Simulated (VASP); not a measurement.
# Ho3N (I4/mmm) in VASP: elastic constants with PBE

Aim: the elastic constants of Ho3N with PBE.

Everything below comes from runs of VASP 6.6.1. Logs are shortened: lines on timing, memory, paths and dates and some standing lists are left out, and cuts for length are marked.

## 1. The cell of the first run

It takes space group I4/mmm (No. 139, tetragonal). Conventional cell: a = 3.543 Å, b = 3.543 Å, c = 14.154 Å, α = 90.00°, β = 90.00°, γ = 90.00°. Within 3.1 Å of Ho (site symmetry 4mm) lie 1 N at 2.31 Å. Ho (site symmetry 4/mmm) has 4 N at 2.51 Å and 12 Ho at 3.41 to 3.54 Å within 3.6 Å. N (site symmetry 4/mmm) has 6 Ho at 2.31 to 2.51 Å within 3.1 Å.

## 2. Elastic constants, PBE

Contents of INCAR:

```
SYSTEM = Ho3N
PREC = Accurate
ENCUT = 600
EDIFF = 1E-8
ISMEAR = 0
SIGMA = 0.1
LREAL = .FALSE.
LASPH = .TRUE.
NELM = 200
ALGO = Normal
ISIF = 3
LWAVE = .FALSE.
LCHARG = .FALSE.
GGA = PE
NBANDS = 24
IBRION = 6
NFREE = 2
POTIM = 0.015
NSW = 1
GGA_COMPAT = .FALSE.
LMAXMIX = 6
KPAR = 8
```

Contents of KPOINTS:

```
regular mesh
0
G
  14 14 14
  0 0 0
```

Contents of POSCAR:

```
Ho3N
1.0
   -1.7716443296      1.7716443296      7.0771552545
    1.7716443296     -1.7716443296      7.0771552545
    1.7716443296      1.7716443296     -7.0771552545
Ho N
3 1
Direct
    0.6635479596      0.6635479596      0.0000000000
    0.3364520404      0.3364520404      0.0000000000
    0.0000000000      0.0000000000      0.0000000000
    0.5000000000      0.5000000000      0.0000000000
```

Potentials or basis: VASP PAW PBE potentials, release 64 (Ho_3, N), 4f in core.

The run is started by

```sh
> cat potpaw_PBE.64/Ho_3/POTCAR potpaw_PBE.64/N/POTCAR > POTCAR
> mpirun -np 8 vasp_std > vasp.out
```

OUTCAR:

```text
SYSTEM = Ho3N
   PREC = Accurate
   ENCUT = 600
   EDIFF = 1E-8
   ISMEAR = 0
   LREAL = .FALSE.
   LASPH = .TRUE.
   NELM = 200
   ISIF = 3
   GGA = PE
   IBRION = 6
   NFREE = 2
   POTIM = 0.015
   NSW = 1

 ion  position               nearest neighbor table
   1  0.664  0.664  0.000-   4 2.31   3 3.41   3 3.41   3 3.41   3 3.41   2 3.50   2 3.50   2 3.50
                             2 3.50
   2  0.336  0.336  0.000-   4 2.31   3 3.41   3 3.41   3 3.41   3 3.41   1 3.50   1 3.50   1 3.50
                             1 3.50
   3  0.000  0.000  0.000-   4 2.51   4 2.51   4 2.51   4 2.51   1 3.41   1 3.41   2 3.41   1 3.41
                             2 3.41   1 3.41   2 3.41   2 3.41
   4  0.500  0.500  0.000-   1 2.31   2 2.31   3 2.51   3 2.51   3 2.51   3 2.51

  LATTYP: Found a body centered tetragonal cell.
 ALAT       =     3.5432886592
 C/A-ratio  =     3.9946817407

  Lattice vectors:

 A1 = (  -1.7716443296,   1.7716443296,   7.0771552545)
 A2 = (   1.7716443296,  -1.7716443296,   7.0771552545)
 A3 = (   1.7716443296,   1.7716443296,  -7.0771552545)

Analysis of symmetry for initial positions (statically):
=====================================================================
 Subroutine PRICEL returns:
 Original cell was already a primitive cell.

 Routine SETGRP: Setting up the symmetry group for a
 body centered tetragonal supercell.

 Subroutine GETGRP returns: Found 16 space group operations
 (whereof 16 operations were pure point group operations)
 out of a pool of 16 trial point group operations.

The static configuration has the point symmetry D_4h.

Analysis of symmetry for dynamics (positions and initial velocities):
=====================================================================
 Subroutine PRICEL returns:
 Original cell was already a primitive cell.

 Routine SETGRP: Setting up the symmetry group for a
 body centered tetragonal supercell.

 Subroutine GETGRP returns: Found 16 space group operations
 (whereof 16 operations were pure point group operations)
 out of a pool of 16 trial point group operations.

The dynamic configuration has the point symmetry D_4h.

 Subroutine INISYM returns: Found 16 space group operations
 (whereof 16 operations are pure point group operations),
 and found     1 'primitive' translations

----------------------------------------------------------------------------------------

                                     Primitive cell

  volume of cell :      88.8529

  direct lattice vectors                    reciprocal lattice vectors
    -1.771644330  1.771644330  7.077155255     0.000000000  0.282223690  0.070649856
     1.771644330 -1.771644330  7.077155255     0.282223690  0.000000000  0.070649856
     1.771644330  1.771644330 -7.077155255     0.282223690  0.282223690  0.000000000

  length of vectors
     7.507567766  7.507567766  7.507567766     0.290932317  0.290932317  0.399124570

  position of ions in fractional coordinates (direct lattice)
     0.663547960  0.663547960  0.000000000
     0.336452040  0.336452040  0.000000000
     0.000000000  0.000000000  0.000000000
     0.500000000  0.500000000  0.000000000

  ion indices of the primitive-cell ions
   primitive index   ion index
                 1           1
                 2           2
[... 120 lines left out ...]
  ---------------------------------------------------
  free energy    TOTEN  =       -24.92232972 eV

  energy without entropy =      -24.90579909  energy(sigma->0) =      -24.91406441

------------------------ aborting loop because EDIFF is reached ----------------------------------------

  FORCE on cell =-STRESS in cart. coord.  units (eV):
  Direction    XX          YY          ZZ          XY          YZ          ZX
  --------------------------------------------------------------------------------------
  -------------------------------------------------------------------------------------
  Total        0.3097352      0.3097352      0.5345603      0.0000000      0.0000000     -0.0000000
  in kB        5.5850802      5.5850802      9.6390775      0.0000000      0.0000000     -0.0000000
  external PRESSURE =       6.9364127 kB  Pullay stress =       0.0000000 kB
[... 95 lines left out ...]
  FREE ENERGIE OF THE ION-ELECTRON SYSTEM (eV)
  ---------------------------------------------------
  free  energy   TOTEN  =       -24.9091584958 eV

  energy  without entropy=      -24.8924140940  energy(sigma->0) =      -24.90078629

[... ionic steps 4 to 22 ...]

--------------------------------------- Ionic step       23  -------------------------------------------

 number of electron      32.0000001 magnetization

------------------------ aborting loop because EDIFF is reached ----------------------------------------
[... 71 lines left out ...]
--------------------------------------- Ionic step       25  -------------------------------------------

 number of electron      32.0000001 magnetization

 Free energy of the ion-electron system (eV)
  ---------------------------------------------------
  ext. energy  EPLUGINS =         0.00000000
  ---------------------------------------------------
  free energy    TOTEN  =       -24.92150934 eV

  energy without entropy =      -24.90498196  energy(sigma->0) =      -24.91324565

 E-fermi :   3.8527     XC(G=0): -10.5114

 val. band max:        3.8514544798   @ k =  -0.4286   0.4286   0.2143
 cond. band min:       3.8566281095   @ k =  -0.4286   0.2857   0.0000
 fundamental gap:      0.0051736297
 Fermi energy:         3.8527138932

 k-point     1 :       0.0000    0.0000    0.0000
  band No.  band energies     occupation
      1     -20.1521      2.00000
      2     -20.0829      2.00000
      3     -19.7965      2.00000
      4     -19.7965      2.00000
      5     -19.7538      2.00000
      6     -19.7538      2.00000
[... 637 lines left out ...]
     23       7.6478      0.00000
     24       8.1815      0.00000

 [... further k-points ...]

------------------------ aborting loop because EDIFF is reached ----------------------------------------

  FORCE on cell =-STRESS in cart. coord.  units (eV):
  Direction    XX          YY          ZZ          XY          YZ          ZX
  --------------------------------------------------------------------------------------
  -------------------------------------------------------------------------------------
  Total        0.3097254      0.3097254      0.5453666      0.0000000      0.0000000      0.0000000
  in kB        5.5849033      5.5849033      9.8339357      0.0000000      0.0000000      0.0000000
  external PRESSURE =       7.0012475 kB  Pullay stress =       0.0000000 kB
[... 19 lines left out ...]
  FREE ENERGIE OF THE ION-ELECTRON SYSTEM (eV)
  ---------------------------------------------------
  free  energy   TOTEN  =       -24.9215093371 eV

  energy  without entropy=      -24.9049819598  energy(sigma->0) =      -24.91324565

 INTERNAL STRAIN TENSORS FROM STRAINED CELLS
 ============================================

 INTERNAL STRAIN TENSOR FOR ION    1 for displacements in x,y,z  (eV/Angst):
          X           Y           Z          XY          YZ          ZX
  --------------------------------------------------------------------------------
  x    -0.00000    -0.00000    -0.00000    -0.00000    -0.00000    -0.75725
  y     0.00000    -0.00000    -0.00000     0.00000    -0.81336     0.00000
  z    -3.57471    -3.57513    -7.61543    -0.00120    -0.00062    -0.00043

 INTERNAL STRAIN TENSORS FROM DISPLACED ATOMS
 ============================================

 INTERNAL STRAIN TENSOR FOR ION    1 for displacements in x,y,z  (eV/Angst):
          X           Y           Z          XY          YZ          ZX
  --------------------------------------------------------------------------------
  x     0.00000     0.00000     0.00000     0.00000     0.00000    -0.76747
  y     0.00000     0.00000     0.00000     0.00000    -0.76749     0.00000
  z    -3.58949    -3.58949    -7.50788     0.00000     0.00000     0.00000

 INTERNAL STRAIN TENSOR FOR ION    4 for displacements in x,y,z  (eV/Angst):
          X           Y           Z          XY          YZ          ZX
  --------------------------------------------------------------------------------
  x     0.00000     0.00000     0.00000     0.00000     0.00000     0.00000
  y     0.00000     0.00000     0.00000     0.00000     0.00000     0.00000
  z     0.00000     0.00000     0.00000     0.00000     0.00000     0.00000

 Eigenvectors and eigenvalues of the dynamical matrix
 ----------------------------------------------------

   1 f  =   11.464704 THz    72.034863 2PiTHz  382.421377 cm-1    47.414186 meV
             X         Y         Z           dx          dy          dz
      0.000000  0.000000  9.392064    -0.000000   -0.000000   -0.120115
      0.000000  0.000000  4.762247    -0.000000   -0.000000   -0.120115
      0.000000  0.000000  0.000000    -0.000000   -0.000000   -0.046492
      0.000000  0.000000  7.077155     0.000000    0.000000    0.984369
[... 71 lines left out ...]
  12 f/i=    0.000963 THz     0.006048 2PiTHz    0.032110 cm-1     0.003981 meV
             X         Y         Z           dx          dy          dz
      0.000000  0.000000  9.392064     0.491171    0.288165    0.000000
      0.000000  0.000000  4.762247     0.491171    0.288165    0.000000
      0.000000  0.000000  0.000000     0.490870    0.287988    0.000000
      0.000000  0.000000  7.077155     0.143121    0.083967    0.000000

--------------------------------------------------------------------------------------------------------

 ELASTIC MODULI CONTR FROM IONIC RELAXATION (kBar)
 Direction    XX          YY          ZZ          XY          YZ          ZX
 --------------------------------------------------------------------------------
 XX         -60.3052    -60.3052   -126.1363      0.0000     -0.0000      0.0000
 YY         -60.3052    -60.3052   -126.1363      0.0000     -0.0000      0.0000
 ZZ        -126.1363   -126.1363   -263.8307      0.0000     -0.0000      0.0000
 XY           0.0000      0.0000      0.0000      0.0000      0.0000      0.0000
 YZ          -0.0000     -0.0000     -0.0000      0.0000     -3.8273     -0.0000
 ZX           0.0000      0.0000      0.0000      0.0000     -0.0000     -3.8272
 --------------------------------------------------------------------------------

 TOTAL ELASTIC MODULI (kBar)
 Direction    XX          YY          ZZ          XY          YZ          ZX
 --------------------------------------------------------------------------------
 XX        1261.0833    287.8678    471.0782      0.0000     -0.0000      0.0000
 YY         287.8678   1261.0833    471.0782      0.0000     -0.0000      0.0000
 ZZ         471.0782    471.0782   1301.1571      0.0000     -0.0000      0.0000
 XY           0.0000      0.0000      0.0000    341.9606      0.0000      0.0000
 YZ          -0.0000     -0.0000     -0.0000      0.0000    555.1754     -0.0000
 ZX           0.0000      0.0000      0.0000      0.0000     -0.0000    555.1755
 --------------------------------------------------------------------------------
```

Wall time 1.8 h (8 MPI ranks of Intel Xeon 6975P-C (Granite Rapids), shared host); peak memory 2.5 GiB.

What came out:

| Quantity | Value |
| --- | --- |
| Voigt bulk modulus | 71 GPa |
| Highest phonon frequency at Γ | 382 cm⁻¹ |

Phonon frequencies in cm⁻¹ (negative: imaginary):
| q point | frequencies |
| --- | --- |
| (0.000, 0.000, 0.000) | 0 0 0 95 95 96 96 113 127 252 252 382 |

Elastic tensor in Voigt notation (GPa, in the Cartesian axes of the cell as first typed):
```
127  29  48   0   0   0
 29 127  48   0   0   0
 48  48 131   0   0   0
  0   0   0  56   0   0
  0   0   0   0  56   0
  0   0   0   0   0  34
```

Clamped-ion elastic tensor (GPa):
```
133  36  60   0   0   0
 36 133  60   0   0   0
 60  60 157   0   0   0
  0   0   0  56   0   0
  0   0   0   0  56   0
  0   0   0   0   0  34
```

Pressure term: the cell is under a pressure of 0.69 GPa, the mean of the first three numbers on the first "in kB" line of OUTCAR. By convention, VASP's IBRION = 6 tables give the curvature of the energy in logarithmic strain, while the moduli and stability follow from the slopes of stress against strain. In a stressed cell the two differ by the pressure in the nine constants of the upper-left block (C11, C12, …, C33). So 0.69 GPa was added to those nine, and the others, such as C44, are unchanged. That makes C11 127 GPa in place of 126, and the Voigt bulk modulus 71 GPa in place of 70. The table in the OUTCAR excerpt is as VASP printed it.

Caveat: spin-orbit coupling is left out, which moves the levels of the heavy elements; the 4f electrons are frozen in the core, so they carry no moment and show no levels; the run has no spin polarisation. Spin polarisation is off, so any magnetic state and its effect on volume and gap are missing.
